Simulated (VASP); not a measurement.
# Ru (P6_3/mmc) in VASP: single point with r2SCAN

Aim: the single point of Ru with r2SCAN.

Everything below comes from runs of VASP 6.6.1. Logs are shortened: lines on timing, memory, paths and dates and some standing lists are left out, and cuts for length are marked.

## 1. The cell of the first run

Symmetry: P6_3/mmc, No. 194, hexagonal system. The conventional cell has a = 2.704 Å, b = 2.704 Å, c = 4.262 Å, α = 90.00°, β = 90.00°, γ = 120.00°. Within 3.5 Å of Ru (site symmetry -6m2) lie 12 Ru at 2.64 to 2.70 Å.

## 2. Single point, r2SCAN

The input, POSCAR:

```
Ru
1.0
    2.7035929104      0.0000000000      0.0000000000
   -1.3517964552      2.3413801419      0.0000000000
    0.0000000000      0.0000000000      4.2620956843
Ru
2
Direct
    0.0000000000      0.0000000000      0.0000000000
    0.3333333333      0.6666666667      0.5000000000
```

The input, INCAR.step1:

```
SYSTEM = Ru
ALGO     = Normal         ! electronic algorithm
EDIFF    = 1E-5           ! SCF threshold, eV
ENCUT    = 550            ! plane-wave cutoff, eV
GGA      = PE             ! functional
GGA_COMPAT= .FALSE.      
ISMEAR   = 1              ! smearing method
LASPH    = .TRUE.         ! aspherical terms in the spheres
LCHARG   = .FALSE.        ! write CHGCAR
LREAL    = .FALSE.        ! projectors in reciprocal space
LWAVE    = .TRUE.         ! write WAVECAR
NBANDS   = 21             ! bands
NELM     = 120            ! most SCF steps
PREC     = Accurate       ! precision mode
SIGMA    = 0.1            ! smearing width, eV
```

The input, INCAR.step2:

```
SYSTEM = Ru
ALGO     = Normal         ! electronic algorithm
EDIFF    = 1E-6           ! SCF threshold, eV
ENCUT    = 550            ! plane-wave cutoff, eV
GGA_COMPAT= .FALSE.      
ISIF     = 2              ! what is computed and relaxed
ISMEAR   = 1              ! smearing method
ISTART   = 1            
LASPH    = .TRUE.         ! aspherical terms in the spheres
LCHARG   = .FALSE.        ! write CHGCAR
LMIXTAU  = .TRUE.       
LREAL    = .FALSE.        ! projectors in reciprocal space
LWAVE    = .FALSE.        ! write WAVECAR
METAGGA  = R2SCAN         ! meta-GGA
NBANDS   = 21             ! bands
NELM     = 120            ! most SCF steps
PREC     = Accurate       ! precision mode
SIGMA    = 0.1            ! smearing width, eV
```

The input, KPOINTS:

```
k-points
0
G
  23 23 13
  0 0 0
```

Potentials or basis: VASP PAW PBE potentials, release 64 (Ru_pv).

The run is started by

```bash
$ cat potpaw_PBE.64/Ru_pv/POTCAR > POTCAR
$ cp INCAR.step1 INCAR
$ mpirun -np 1 vasp_std > vasp.out
$ cp INCAR.step2 INCAR
$ mpirun -np 1 vasp_std > vasp.out
```

OUTCAR:

```text
SYSTEM = Ru
   EDIFF = 1E-6
   ENCUT = 550
   ISIF = 2
   ISMEAR = 1
   ISTART = 1
   LASPH = .TRUE.
   LREAL = .FALSE.
   METAGGA = R2SCAN
   NELM = 120
   PREC = Accurate

 ion  position               nearest neighbor table
   1  0.000  0.000  0.000-   2 2.64   2 2.64   2 2.64   2 2.64   2 2.64   2 2.64
   2  0.333  0.667  0.500-   1 2.64   1 2.64   1 2.64   1 2.64   1 2.64   1 2.64

  LATTYP: Found a hexagonal cell.
 ALAT       =     2.7035929104
 C/A-ratio  =     1.5764561550

  Lattice vectors:

 A1 = (   2.7035929104,   0.0000000000,   0.0000000000)
 A2 = (  -1.3517964552,   2.3413801419,   0.0000000000)
 A3 = (   0.0000000000,   0.0000000000,   4.2620956843)

Analysis of symmetry for initial positions (statically):
=====================================================================
 Subroutine PRICEL returns:
 Original cell was already a primitive cell.

 Routine SETGRP: Setting up the symmetry group for a
 hexagonal supercell.

 Subroutine GETGRP returns: Found 24 space group operations
 (whereof 12 operations were pure point group operations)
 out of a pool of 24 trial point group operations.

The static configuration has the point symmetry D_3h.
 The point group associated with its full space group is D_6h.

Analysis of symmetry for dynamics (positions and initial velocities):
=====================================================================
 Subroutine PRICEL returns:
 Original cell was already a primitive cell.

 Routine SETGRP: Setting up the symmetry group for a
 hexagonal supercell.

 Subroutine GETGRP returns: Found 24 space group operations
 (whereof 12 operations were pure point group operations)
 out of a pool of 24 trial point group operations.

The dynamic configuration has the point symmetry D_3h.
 The point group associated with its full space group is D_6h.

 Subroutine INISYM returns: Found 24 space group operations
 (whereof 12 operations are pure point group operations),
 and found     1 'primitive' translations

----------------------------------------------------------------------------------------

                                     Primitive cell

  volume of cell :      26.9797

  direct lattice vectors                    reciprocal lattice vectors
     2.703592910  0.000000000  0.000000000     0.369878171  0.213549261  0.000000000
    -1.351796455  2.341380142  0.000000000     0.000000000  0.427098523  0.000000000
     0.000000000  0.000000000  4.262095684     0.000000000  0.000000000  0.234626361

  length of vectors
     2.703592910  2.703592910  4.262095684     0.427098523  0.427098523  0.234626361

  position of ions in fractional coordinates (direct lattice)
     0.000000000  0.000000000  0.000000000
     0.333333333  0.666666667  0.500000000

  ion indices of the primitive-cell ions
   primitive index   ion index
                 1           1
                 2           2

----------------------------------------------------------------------------------------

 KPOINTS: k-points

Automatic generation of k-mesh.
 Grid dimensions read from file:
 generate k-points for:   23   23   13

 Generating k-lattice:

  Cartesian coordinates                     Fractional coordinates (reciprocal lattice)
     0.016081660  0.009284750  0.000000000     0.043478261 -0.000000000  0.000000000
     0.000000000  0.018569501  0.000000000     0.000000000  0.043478261  0.000000000
     0.000000000  0.000000000  0.018048182     0.000000000  0.000000000  0.076923077

  Length of vectors
     0.018569501  0.018569501  0.018048182

  Shift w.r.t. Gamma in fractional coordinates (k-lattice)
     0.000000000  0.000000000  0.000000000

 Subroutine IBZKPT returns following result:
 ===========================================

 Found    392 irreducible k-points:

 Following reciprocal coordinates:
            Coordinates               Weight
  0.000000  0.000000  0.000000      1.000000
  0.043478  0.000000  0.000000      6.000000
  0.086957  0.000000  0.000000      6.000000
  0.130435  0.000000  0.000000      6.000000
  0.173913  0.000000  0.000000      6.000000
  0.217391  0.000000  0.000000      6.000000
[... 16 lines left out ...]
  0.478261  0.043478  0.000000      6.000000
  0.086957  0.086957  0.000000      6.000000
 [... further k-points ...]
   k-points           NKPTS =    392   k-points in BZ     NKDIM =    392   number of bands    NBANDS=     21
   number of dos      NEDOS =    301   number of ions     NIONS =      2
   total plane-waves  NPLWV =  20736
   dimension x,y,z NGX =    24 NGY =   24 NGZ =   36
   dimension x,y,z NGXF=    48 NGYF=   48 NGZF=   72
   ions per type =               2
   NGX,Y,Z   is equivalent  to a cutoff of  14.76, 14.76, 14.04 a.u.
   NGXF,Y,Z  is equivalent  to a cutoff of  29.52, 29.52, 28.08 a.u.
 SYSTEM =  Ru
   PREC   = accura    normal or accurate (medium, high low for compatibility)
   ISTART =      1    job   : 0-new  1-cont  2-samecut
   ICHARG =      0    charge: 1-file 2-atom 10-const
   ISPIN  =      1    spin polarized calculation?
   LNONCOLLINEAR =      F non collinear calculations
   LSORBIT =      F    spin-orbit coupling
   LASPH  =      T    aspherical Exc in radial PAW
   ENCUT  =  550.0 eV  40.42 Ry    6.36 a.u.   5.17  5.17  8.15*2*pi/ulx,y,z
   NELM   =    120;   NELMIN=  2; NELMDL=  0     # of ELM steps
   EDIFF  = 0.1E-05   stopping-criterion for ELM
   LREAL  =      F    real-space projection
   EDIFFG = 0.1E-04   stopping-criterion for IOM
   NSW    =      0    number of steps for IOM
   IBRION =     -1    ionic relax: 0-MD 1-quasi-New 2-CG
   NFREE  =      0    steps in history (QN), initial steepest desc. (CG)
   ISIF   =      2    stress and relaxation
   ISYM   =      2    0-nonsym 1-usesym 2-fastsym
   POTIM  = 0.5000    time-step for ionic-motion
   TEBEG  =    0.0;   TEEND  =   0.0 temperature during run
   PSTRESS=    0.0 pullay stress
   NELECT =      28.0000    total number of electrons
   NUPDOWN=      -1.0000    fix difference up-down
   EMIN   =  10.00;   EMAX   =-10.00  energy-range for DOS
   EFERMI =   0.00;   METHOD = LEGACY
   ISMEAR =     1;   SIGMA  =   0.10  broadening in eV -4-tet -1-fermi 0-gaus
   EFERMI_NEDOS =   21; number of points for ismear=-14 and -15
   IALGO  =     38    algorithm
   IMIX   =      4    mixing-type and parameters
     AMIX     =   0.40;   BMIX     =  1.00
     AMIX_MAG =   1.60;   BMIX_MAG =  1.00
  volume/ion in A,a.u.               =      13.49        91.03
  Fermi-wavevector in a.u.,A,eV,Ry     =   1.657482  3.132186 37.378538  2.747245
  Thomas-Fermi vector in A             =   2.745227
   LORBIT       =      0    0 simple, 1 ext, 2 COOP (PROOUT), +10 PAW based schemes
   METAGGA = R2SCAN    functional components
   LHFCALC =     F    Hartree Fock is set to
   AEXX    =    0.0000 exact exchange contribution
   IVDW    =     0    specifies the selected vdW correction
   LEPSILON=     F    determine dielectric tensor
   LRPA    =     F    only Hartree local field effects (RPA)
 non-spin polarized calculation
 Methfessel and Paxton  Order N= 1 SIGMA  =   0.10
  energy-cutoff  :      550.00
  volume of cell :       26.98
 maximum number of plane-waves:       803
 NGX is ok and might be reduce to    24

 number of electron      28.0000000 magnetization

 Free energy of the ion-electron system (eV)
  ---------------------------------------------------
  ext. energy  EPLUGINS =         0.00000000
  ---------------------------------------------------
  free energy    TOTEN  =       -50.85772481 eV

  energy without entropy =      -50.85809148  energy(sigma->0) =      -50.85784703

 E-fermi :  12.8645     XC(G=0): -15.4555

 val. band max:       12.8567497962   @ k =   0.2609   0.2174   0.0769
 cond. band min:      12.8651605489   @ k =   0.0000   0.0000   0.3846
 fundamental gap:      0.0084107527
 Fermi energy:        12.8644623145

 k-point     1 :       0.0000    0.0000    0.0000
  band No.  band energies     occupation
      1     -32.2737      2.00000
      2     -31.2525      2.00000
      3     -31.2525      2.00000
      4     -31.0623      2.00000
      5     -31.0623      2.00000
      6     -31.0045      2.00000
[... 13 lines left out ...]
     20      21.2415      0.00000
     21      23.8109      0.00000

 k-point     2 :       0.0435    0.0000    0.0000
  band No.  band energies     occupation
      1     -32.2665      2.00000
      2     -31.2676      2.00000
      3     -31.2576      2.00000
      4     -31.0781      2.00000
      5     -31.0643      2.00000
      6     -31.0078      2.00000
[... 13 lines left out ...]
     20      21.2414      0.00000
     21      23.7998      0.00000

 k-point     3 :       0.0870    0.0000    0.0000
  band No.  band energies     occupation
      1     -32.2453      2.00000
      2     -31.3118      2.00000
      3     -31.2725      2.00000
      4     -31.1243      2.00000
      5     -31.0702      2.00000
      6     -31.0179      2.00000
[... 13 lines left out ...]
     20      21.2415      0.00000
     21      23.7646      0.00000

 k-point     4 :       0.1304    0.0000    0.0000
  band No.  band energies     occupation
      1     -32.2109      2.00000
      2     -31.3818      2.00000
      3     -31.2957      2.00000
      4     -31.1964      2.00000
      5     -31.0800      2.00000
      6     -31.0347      2.00000
[... 13 lines left out ...]
     20      21.2415      0.00000
     21      23.7029      0.00000

 k-point     5 :       0.1739    0.0000    0.0000
  band No.  band energies     occupation
      1     -32.1644      2.00000
      2     -31.4725      2.00000
      3     -31.3250      2.00000
      4     -31.2883      2.00000
      5     -31.0933      2.00000
      6     -31.0582      2.00000
[... 13 lines left out ...]
     20      21.2415      0.00000
     21      23.6165      0.00000
[... 382 lines left out ...]
     20      21.3911      0.00000
     21      24.2636      0.00000

 k-point    22 :       0.4348    0.0435    0.0000
  band No.  band energies     occupation
      1     -32.0472      2.00000
      2     -31.8353      2.00000
      3     -31.7546      2.00000
      4     -31.5084      2.00000
      5     -31.3192      2.00000
      6     -31.1972      2.00000
[... 13 lines left out ...]
     20      21.2415      0.00000
     21      24.4788      0.00000

 k-point    23 :       0.4783    0.0435    0.0000
  band No.  band energies     occupation
      1     -32.0620      2.00000
      2     -31.8484      2.00000
      3     -31.7368      2.00000
      4     -31.5131      2.00000
      5     -31.3331      2.00000
      6     -31.1998      2.00000
[... 13 lines left out ...]
     20      21.2414      0.00000
     21      24.6068      0.00000

 k-point    24 :       0.0870    0.0870    0.0000
  band No.  band energies     occupation
      1     -32.1907      2.00000
      2     -31.4095      2.00000
      3     -31.3360      2.00000
      4     -31.2137      2.00000
      5     -31.0945      2.00000
      6     -31.0448      2.00000
[... 13 lines left out ...]
     20      21.2415      0.00000
     21      23.6688      0.00000

 [... further k-points ...]

------------------------ aborting loop because EDIFF is reached ----------------------------------------

  FORCE on cell =-STRESS in cart. coord.  units (eV):
  Direction    XX          YY          ZZ          XY          YZ          ZX
  --------------------------------------------------------------------------------------
  -------------------------------------------------------------------------------------
  Total        0.2455493      0.2455493      0.2750077      0.0000000     -0.0000000      0.0000000
  in kB       14.5818596     14.5818596     16.3312352      0.0000000     -0.0000000      0.0000000
  external PRESSURE =      15.1649848 kB  Pullay stress =       0.0000000 kB

 VOLUME and BASIS-vectors are now :
 -----------------------------------------------------------------------------
  energy-cutoff  :      550.00
  volume of cell :       26.98
      direct lattice vectors                 reciprocal lattice vectors
     2.703592910  0.000000000  0.000000000     0.369878171  0.213549261  0.000000000
    -1.351796455  2.341380142  0.000000000     0.000000000  0.427098523  0.000000000
     0.000000000  0.000000000  4.262095684     0.000000000  0.000000000  0.234626361

 POSITION                                       TOTAL-FORCE (eV/Angst)
 -----------------------------------------------------------------------------------
      0.00000      0.00000      0.00000        -0.000000      0.000000      0.000000
     -0.00000      1.56092      2.13105         0.000000      0.000000      0.000000
 -----------------------------------------------------------------------------------
    total drift:                                0.000000     -0.000000     -0.000000

  FREE ENERGIE OF THE ION-ELECTRON SYSTEM (eV)
  ---------------------------------------------------
  free  energy   TOTEN  =       -50.8577248057 eV

  energy  without entropy=      -50.8580914831  energy(sigma->0) =      -50.85784703
```

Wall time 16 min (1 thread of Oxide Virtual Turin-like, shared host); peak memory 0.28 GiB.

Results:

* Free energy: -50.8577 eV
* Pressure: 1.5 GPa
* Band gap on the k mesh: zero (bands 14 and 15 overlap by 3.34 eV)

Stress tensor (GPa, compression positive):
```
1.46 0.00 0.00
0.00 1.46 0.00
0.00 0.00 1.63
```

Caveat: the PAW data sets were made with another functional, which shifts forces and pressure a little.
